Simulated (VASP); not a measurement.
Set up this calculation in VASP 6.6.1, as the native input.

- Task: single point
- Functional: PBE
- Potentials or basis: VASP PAW PBE potentials, release 64 (Rb_sv, Tl_d, S)
- Cutoff: 500 eV
- k mesh: 6 × 6 × 4
- Occupations: gaussian, width 0.02 eV
- Spin: no spin polarisation
- Dipole correction: no
- Further INCAR settings: ALGO = Normal; EDIFF = 1e-06; NBANDS = 21

The structure of RbTlS lies in POSCAR:

```
RbTlS
1.0
    4.4511554986      0.0000000000      0.0000000000
   -2.2255777493      3.8548137380      0.0000000000
    0.0000000000      0.0000000000      6.3590969623
Rb Tl S
1 1 1
Direct
    0.6666666667      0.3333333333      0.3901495105
    0.3333333333      0.6666666667      0.9150387449
    0.0000000000      0.0000000000      0.6948117346
```

The cell was generated, and may not be a known phase.

The input as run:

INCAR

```
SYSTEM = RbTlS
  ALGO = Normal
  EDIFF = 1E-6
  ENCUT = 500
  GGA = PE
  GGA_COMPAT = .False.
  ISIF = 2
  ISMEAR = 0
  LASPH = .True.
  LCHARG = .False.
  LREAL = .False.
  LWAVE = .False.
  NBANDS = 21
  NELM = 120
  PREC = Accurate
  SIGMA = 0.02
```

KPOINTS

```
k-points
0
Gamma
  6 6 4
  0 0 0
```

Potentials or basis: VASP PAW PBE potentials, release 64 (Rb_sv, Tl_d, S).

The run is started by

```bash
$ cat potpaw_PBE.64/Rb_sv/POTCAR potpaw_PBE.64/Tl_d/POTCAR potpaw_PBE.64/S/POTCAR > POTCAR
$ mpirun -np 1 vasp_std > vasp.out
```

Results of the run:

```json
{"Pressure": "0.0 GPa", "Largest force": "0.007 eV/Å", "Band gap on the k mesh": "1.53 eV (least direct gap 1.67 eV)"}
```

Caveat: spin-orbit coupling is left out, which moves the levels of the heavy elements.

Run time: 38 s on 1 thread of Intel Xeon 8481C, on a shared host, peak memory 0.24 GiB.
